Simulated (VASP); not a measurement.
# Rh: single point with PBE

The system is Rh.

```xyz
1
Lattice="0.0000 1.9160 1.9160 1.9160 0.0000 1.9160 1.9160 1.9160 0.0000" Properties=species:S:1:pos:R:3 pbc="T T T"
Rh    0.0000    0.0000    0.0000
```

```json
{"Program": "VASP 6.6.1", "Task": "single point", "Functional": "PBE", "Potentials or basis": "VASP PAW PBE potentials, release 64 (Rh_pv)", "Cutoff": "500 eV", "k mesh": "19 × 19 × 19", "Occupations": "fermi-dirac, width 0.1 eV", "Spin": "no spin polarisation"}
```

* Pressure: 0.1 GPa
* Band gap on the k mesh: zero (an odd number of electrons rules out a gap without spin polarisation)

Levels at points of the mesh, in eV from the Fermi level:
| k point | band 3 | band 4 | band 5 | band 6 | band 7 | band 8 | band 9 | band 10 | band 11 | band 12 |
| --- | --- | --- | --- | --- | --- | --- | --- | --- | --- | --- |
| (0.00, 0.00, 0.00) | -46.33 | -7.78 | -2.96 | -2.96 | -2.96 | -0.95 | -0.95 | 16.02 | 20.61 | 21.35 |

It took 47 s on 1 thread of Intel Xeon 8481C, with other jobs on the host, peak memory 0.16 GiB.
